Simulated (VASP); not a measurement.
Wanted: the native input for a VASP 6.6.1 run.

* Task: single point
* Functional: LDA
* Potentials or basis: VASP PAW LDA potentials, release 64 (Sc_sv)
* Cutoff: 520 eV
* k mesh: 9 × 9 × 5
* Occupations: tetrahedron
* Spin: collinear spin
* Starting moments: [0.5, -0.5] μB
* Dipole correction: no
* Further INCAR settings: ALGO = Normal; EDIFF = 1e-06; NBANDS = 22

The structure of Sc lies in POSCAR:

```
Sc
1.0
    3.3090000000      0.0000000000      0.0000000000
   -1.6545000000      2.8656780611      0.0000000000
    0.0000000000      0.0000000000      5.2733000000
Sc
2
Direct
    0.6666666667      0.3333333333      0.7500000000
    0.3333333333      0.6666666667      0.2500000000
```

The input as run:

INCAR

```
SYSTEM = Sc
ALGO = Normal
EDIFF = 1E-6
ENCUT = 520
ISIF = 2
ISMEAR = -5
ISPIN = 2
LASPH = .TRUE.
LCHARG = .FALSE.
LMAXMIX = 4
LORBIT = 11
LREAL = .FALSE.
LWAVE = .FALSE.
MAGMOM = 0.5 -0.5
NBANDS = 22
NELM = 150
PREC = Accurate
SIGMA = 0.05
```

KPOINTS

```
k-points
0
G
  9 9 5
  0 0 0
```

Potentials or basis: VASP PAW LDA potentials, release 64 (Sc_sv).

Launch:

```console
$ cat potpaw_LDA.64/Sc_sv/POTCAR > POTCAR
$ mpirun -np 1 vasp_std > vasp.out
```

It gave:

```
Pressure                                              : -5.3 GPa
Band gap on the k mesh                                : zero (filled and empty bands overlap)
Net moment                                            : 0.00 μB per cell
Valence electrons inside the program's atomic spheres : Sc 9.40
```

Caveat: the cell stands under tension; tetrahedron occupations give inexact forces and stress in metals.

Wall time 54 s on 1 thread of Intel(R) Xeon(R) Platinum 8559C (Emerald Rapids), with other jobs on the host, peak memory 0.19 GiB.
